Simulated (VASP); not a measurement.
# TiO (P1) in VASP: notebook

The runs below take TiO through single point, with PBEsol.

All numbers are computed with VASP 6.6.1; they aren't measurements. Logs are shortened: lines on timing, memory, paths and dates and some standing lists are left out, and cuts for length are marked.

## (1) The cell of the first run

The typed cell holds 2 atoms: a = 3.055 Å, b = 3.081 Å, c = 3.278 Å, α = 90.52°, β = 89.55°, γ = 121.61°.

## (2) Single point, PBEsol

INCAR

```
SYSTEM = TiO
PREC = Accurate
ENCUT = 520
EDIFF = 1E-6
ISMEAR = 0
SIGMA = 0.1
LREAL = .FALSE.
LASPH = .TRUE.
NELM = 100
ALGO = Normal
ISIF = 2
LWAVE = .FALSE.
LCHARG = .FALSE.
GGA = PS
NBANDS = 16
```

KPOINTS

```
Automatic mesh
0
G
  8 8 6
  0 0 0
```

POSCAR

```
TiO
1.0
    3.0543329017     -0.0506268666      0.0118645954
   -1.5710106034      2.6498467261     -0.0139353822
    0.0126737107     -0.0098713744      3.2778685779
Ti O
1 1
Direct
    0.6620042567      0.2992635663     -0.0324780062
   -0.0537248611     -0.0316539179      0.4519320131
```

Potentials or basis: VASP PAW PBE potentials, release 64 (Ti_sv, O).

On the command line:

```bash
$ cat potpaw_PBE.64/Ti_sv/POTCAR potpaw_PBE.64/O/POTCAR > POTCAR
$ mpirun -np 1 vasp_std > vasp.out
```

OUTCAR:

```text
SYSTEM = TiO
   PREC = Accurate
   ENCUT = 520
   EDIFF = 1E-6
   ISMEAR = 0
   LREAL = .FALSE.
   LASPH = .TRUE.
   NELM = 100
   ISIF = 2
   GGA = PS

 ion  position               nearest neighbor table
   1  0.662  0.299  0.968-   2 2.30   2 2.35   2 2.37
   2  0.946  0.968  0.452-   1 2.30   1 2.35   1 2.37

  LATTYP: Found a triclinic cell.
 ALAT       =     3.0805772483
 B/A-ratio  =     0.9714705136
 C/A-ratio  =     1.0640564019
 COS(alpha) =     0.0013911083
 COS(beta)  =     0.0090857486
 COS(gamma) =     0.4943207438

  Lattice vectors:

 A1 = (  -1.5710106034,   2.6498467261,  -0.0139353822)
 A2 = (   1.4833222983,   2.5992198595,  -0.0020707868)
 A3 = (  -0.0126737107,   0.0098713744,  -3.2778685779)

Analysis of symmetry for initial positions (statically):
=====================================================================
 Subroutine PRICEL returns:
 Original cell was already a primitive cell.

 Routine SETGRP: Setting up the symmetry group for a
 triclinic supercell.

 Subroutine GETGRP returns: Found  1 space group operations
 (whereof  1 operations were pure point group operations)
 out of a pool of  2 trial point group operations.

The static configuration has the point symmetry C_1 .

Analysis of symmetry for dynamics (positions and initial velocities):
=====================================================================
 Subroutine PRICEL returns:
 Original cell was already a primitive cell.

 Routine SETGRP: Setting up the symmetry group for a
 triclinic supercell.

 Subroutine GETGRP returns: Found  1 space group operations
 (whereof  1 operations were pure point group operations)
 out of a pool of  2 trial point group operations.

The dynamic configuration has the point symmetry C_1 .

 Subroutine INISYM returns: Found  1 space group operations
 (whereof  1 operations are pure point group operations),
 and found     1 'primitive' translations

----------------------------------------------------------------------------------------

                                     Primitive cell

  volume of cell :      26.2681

  direct lattice vectors                    reciprocal lattice vectors
     3.054332902 -0.050626867  0.011864595     0.330655717  0.196031734 -0.000688109
    -1.571010603  2.649846726 -0.013935382     0.006313012  0.381129011  0.001123370
     0.012673711 -0.009871374  3.277868578    -0.001170005  0.000910757  0.305083561

  length of vectors
     3.054775495  3.080577248  3.277907943     0.384398384  0.381182947  0.305087164

  position of ions in fractional coordinates (direct lattice)
     0.662004257  0.299263566  0.967521994
[... 75 lines left out ...]
   LASPH  =      T    aspherical Exc in radial PAW
   ENCUT  =  520.0 eV  38.22 Ry    6.18 a.u.   5.68  5.73  6.09*2*pi/ulx,y,z
   NELM   =    100;   NELMIN=  2; NELMDL= -5     # of ELM steps
   EDIFF  = 0.1E-05   stopping-criterion for ELM
   LREAL  =      F    real-space projection
   EDIFFG = 0.1E-04   stopping-criterion for IOM
   NSW    =      0    number of steps for IOM
   IBRION =     -1    ionic relax: 0-MD 1-quasi-New 2-CG
   NFREE  =      0    steps in history (QN), initial steepest desc. (CG)
   ISIF   =      2    stress and relaxation
   ISYM   =      2    0-nonsym 1-usesym 2-fastsym
   POTIM  = 0.5000    time-step for ionic-motion
   TEBEG  =    0.0;   TEEND  =   0.0 temperature during run
   PSTRESS=    0.0 pullay stress
   NELECT =      18.0000    total number of electrons
   NUPDOWN=      -1.0000    fix difference up-down
   EMIN   =  10.00;   EMAX   =-10.00  energy-range for DOS
   EFERMI =   0.00;   METHOD = LEGACY
   ISMEAR =     0;   SIGMA  =   0.10  broadening in eV -4-tet -1-fermi 0-gaus
   EFERMI_NEDOS =   21; number of points for ismear=-14 and -15
   IALGO  =     38    algorithm
   IMIX   =      4    mixing-type and parameters
     AMIX     =   0.40;   BMIX     =  1.00
     AMIX_MAG =   1.60;   BMIX_MAG =  1.00
  volume/ion in A,a.u.               =      13.13        88.63
  Fermi-wavevector in a.u.,A,eV,Ry     =   1.443298  2.727437 28.342402  2.083108
  Thomas-Fermi vector in A             =   2.561721
   LORBIT       =      0    0 simple, 1 ext, 2 COOP (PROOUT), +10 PAW based schemes
   GGA     = PS    functional components
   LHFCALC =     F    Hartree Fock is set to
   AEXX    =    0.0000 exact exchange contribution
   IVDW    =     0    specifies the selected vdW correction
   LEPSILON=     F    determine dielectric tensor
   LRPA    =     F    only Hartree local field effects (RPA)
 non-spin polarized calculation
 Gauss-broadening in eV      SIGMA  =   0.10
  energy-cutoff  :      520.00
  volume of cell :       26.27
 maximum number of plane-waves:       719
   NGX = 11   NGY = 11   NGZ = 13

 number of electron      17.9999996 magnetization

 Free energy of the ion-electron system (eV)
  ---------------------------------------------------
  ext. energy  EPLUGINS =         0.00000000
  ---------------------------------------------------
  free energy    TOTEN  =       -17.35849341 eV

  energy without entropy =      -17.35846517  energy(sigma->0) =      -17.35847929

 E-fermi :   7.0888     XC(G=0): -11.4449

 val. band max:        6.8968587809   @ k =   0.0000   0.0000   0.5000
 cond. band min:       7.2686869418   @ k =   0.0000   0.0000   0.3333
 fundamental gap:      0.3718281608
 Fermi energy:         7.0887539374

 k-point     1 :       0.0000    0.0000    0.0000
  band No.  band energies     occupation
      1     -50.6029      2.00000
      2     -27.0096      2.00000
      3     -26.6925      2.00000
      4     -26.6536      2.00000
      5     -12.2083      2.00000
      6       2.7916      2.00000
[... 433 lines left out ...]
      3     -26.9533      2.00000
      4     -26.8637      2.00000
      5     -11.3886      2.00000
      6       1.1553      2.00000
[... 8 lines left out ...]
     15      15.8573      0.00000
     16      17.2517      0.00000

 [... further k-points ...]
[... 5 lines left out ...]
  --------------------------------------------------------------------------------------
  -------------------------------------------------------------------------------------
  Total       -5.5245489     -5.3052815     -8.8866692      1.1712994      0.0085621      0.0668703
  in kB     -336.9597528   -323.5859345   -542.0261243     71.4412623      0.5222320      4.0786340
  external PRESSURE =    -400.8572705 kB  Pullay stress =       0.0000000 kB

 VOLUME and BASIS-vectors are now :
 -----------------------------------------------------------------------------
  energy-cutoff  :      520.00
  volume of cell :       26.27
      direct lattice vectors                 reciprocal lattice vectors
     3.054332902 -0.050626867  0.011864595     0.330655717  0.196031734 -0.000688109
    -1.571010603  2.649846726 -0.013935382     0.006313012  0.381129011  0.001123370
     0.012673711 -0.009871374  3.277868578    -0.001170005  0.000910757  0.305083561

 POSITION                                       TOTAL-FORCE (eV/Angst)
 -----------------------------------------------------------------------------------
      1.56410      0.74994      3.17509        -0.342357     -0.014451      0.065801
      1.37468      2.51360      1.47911         0.342357      0.014451     -0.065801
 -----------------------------------------------------------------------------------
    total drift:                               -0.000062      0.000018     -0.000451

  FREE ENERGIE OF THE ION-ELECTRON SYSTEM (eV)
  ---------------------------------------------------
  free  energy   TOTEN  =       -17.3584934062 eV

  energy  without entropy=      -17.3584651721  energy(sigma->0) =      -17.35847929
```

OSZICAR:

```text
N       E                     dE             d eps       ncg     rms          rms(c)
DAV:   1     0.165524115999E+03    0.16552E+03   -0.96921E+03  6272   0.134E+03
DAV:   2    -0.601833547191E+01   -0.17154E+03   -0.16375E+03  6856   0.366E+02
DAV:   3    -0.206887365084E+02   -0.14670E+02   -0.14585E+02 11336   0.986E+01
DAV:   4    -0.209839125664E+02   -0.29518E+00   -0.29501E+00  6872   0.125E+01
DAV:   5    -0.209892410956E+02   -0.53285E-02   -0.53285E-02  8272   0.149E+00    0.118E+01
DAV:   6    -0.179832233645E+02    0.30060E+01   -0.16791E+01  8904   0.414E+01    0.703E+00
DAV:   7    -0.174373483877E+02    0.54587E+00   -0.20418E+00  8768   0.162E+01    0.231E+00
DAV:   8    -0.173741883951E+02    0.63160E-01   -0.50745E-01  7928   0.721E+00    0.108E+00
DAV:   9    -0.173620573174E+02    0.12131E-01   -0.12355E-01  6928   0.423E+00    0.525E-01
DAV:  10    -0.173588413920E+02    0.32159E-02   -0.15589E-02  9872   0.134E+00    0.140E-01
DAV:  11    -0.173585008791E+02    0.34051E-03   -0.12655E-03  7120   0.403E-01    0.436E-02
DAV:  12    -0.173584975626E+02    0.33166E-05   -0.60329E-05  7912   0.769E-02    0.189E-02
DAV:  13    -0.173584936248E+02    0.39378E-05   -0.13203E-05  7552   0.254E-02    0.596E-03
DAV:  14    -0.173584934062E+02    0.21860E-06   -0.11149E-06  5728   0.124E-02
   1 F= -.17358493E+02 E0= -.17358479E+02  d E =-.282341E-04
```

Run time: 24 s. Hardware: 1 thread of Intel Xeon 6975P-C (Granite Rapids), shared host; peak memory 0.19 GiB.

What came out:

* Free energy: -17.3585 eV
* Pressure: -40.1 GPa
* Largest force: 0.349 eV/Å
* Band gap on the k mesh: 0.37 eV, indirect (least direct gap 0.42 eV)

Forces in eV/Å, atoms in the order of the input:
```
Ti  -0.342 -0.014  0.066
O    0.342  0.014 -0.066
```

Stress tensor (GPa, compression positive):
```
-33.70   7.14   0.41
  7.14 -32.36   0.05
  0.41   0.05 -54.20
```

Levels at points of the mesh, in eV from the valence-band top:
```tsv
k point	band 7	band 8	band 9	band 10	band 11	band 12
(0.00, 0.00, 0.00)	-3.46	-3.27	-2.02	0.56	1.13	1.56
(0.50, 0.00, 0.00)	-4.43	-3.62	-1.17	1.23	1.63	1.73
(0.00, 0.50, 0.00)	-4.62	-3.59	-1.08	1.27	1.72	2.16
(0.50, 0.50, 0.00)	-4.81	-3.25	-1.32	1.47	1.86	2.39
(0.00, 0.00, 0.50)	-3.53	-2.80	0.00	0.42	0.68	1.53
(0.50, 0.00, 0.50)	-5.61	-4.34	-0.21	1.20	2.12	2.43
(0.00, 0.50, 0.50)	-5.54	-4.07	-0.53	1.10	2.10	2.41
(0.50, 0.50, 0.50)	-5.50	-3.79	-0.81	1.17	2.07	2.36
```

Caveat: the PAW data sets were made with another functional, which shifts forces and pressure a little. A k mesh can miss the band edges.

## (3) Single point, PBEsol (atoms moved at random and the cell strained at random)

INCAR

```
SYSTEM = TiO
PREC     = Accurate       ! precision mode
ENCUT    = 520            ! plane-wave cutoff, eV
EDIFF    = 1E-6           ! SCF threshold, eV
ISMEAR   = 0              ! smearing method
SIGMA    = 0.1            ! smearing width, eV
LREAL    = .False.        ! projectors in reciprocal space
LASPH    = .True.         ! aspherical terms in the spheres
NELM     = 60             ! most SCF steps
ALGO     = Normal         ! electronic algorithm
ISIF     = 2              ! what is computed and relaxed
LWAVE    = .False.        ! write WAVECAR
LCHARG   = .False.        ! write CHGCAR
GGA      = PS             ! functional
NBANDS   = 16             ! bands
```

KPOINTS

```
regular mesh
0
Gamma
  12 12 8
  0 0 0
```

POSCAR is that of step 2.

Potentials or basis: VASP PAW PBE potentials, release 64 (Ti_sv, O).

On the command line:

```bash
$ cat potpaw_PBE.64/Ti_sv/POTCAR potpaw_PBE.64/O/POTCAR > POTCAR
$ mpirun -np 1 vasp_std > vasp.out
```

Run time: 63 s. Hardware: 1 thread of Intel Xeon 6975P-C (Granite Rapids), shared host; peak memory 0.32 GiB.

Results (log left out):

| Property | Result |
| --- | --- |
| Free energy | -17.3594 eV |
| Pressure | -40.1 GPa |
| Largest force | 0.347 eV/Å |
| Band gap on the k mesh | 0.12 eV, indirect (least direct gap 0.33 eV) |

Forces on the atoms (eV/Å):
```
Ti  -0.341 -0.015  0.065
O    0.341  0.015 -0.065
```

Stress tensor (GPa, compression positive):
```
-33.73   7.11   0.41
  7.11 -32.41   0.05
  0.41   0.05 -54.13
```

Levels at points of the mesh, in eV from the valence-band top:
| k point | band 7 | band 8 | band 9 | band 10 | band 11 | band 12 |
| --- | --- | --- | --- | --- | --- | --- |
| (0.00, 0.00, 0.00) | -3.73 | -3.54 | -2.28 | 0.29 | 0.86 | 1.29 |
| (0.50, 0.00, 0.00) | -4.70 | -3.88 | -1.44 | 0.96 | 1.36 | 1.46 |
| (0.00, 0.50, 0.00) | -4.89 | -3.86 | -1.35 | 1.00 | 1.45 | 1.89 |
| (0.50, 0.50, 0.00) | -5.08 | -3.52 | -1.59 | 1.20 | 1.59 | 2.12 |
| (0.00, 0.00, 0.50) | -3.80 | -3.07 | -0.27 | 0.15 | 0.41 | 1.26 |
| (0.50, 0.00, 0.50) | -5.88 | -4.61 | -0.48 | 0.94 | 1.85 | 2.16 |
| (0.00, 0.50, 0.50) | -5.81 | -4.34 | -0.80 | 0.83 | 1.83 | 2.14 |
| (0.50, 0.50, 0.50) | -5.77 | -4.05 | -1.08 | 0.90 | 1.81 | 2.10 |

Caveat: the cell differs from its parent crystal (atoms moved at random and the cell strained at random); the PAW data sets were made with another functional, which shifts forces and pressure a little. A k mesh can miss the band edges.
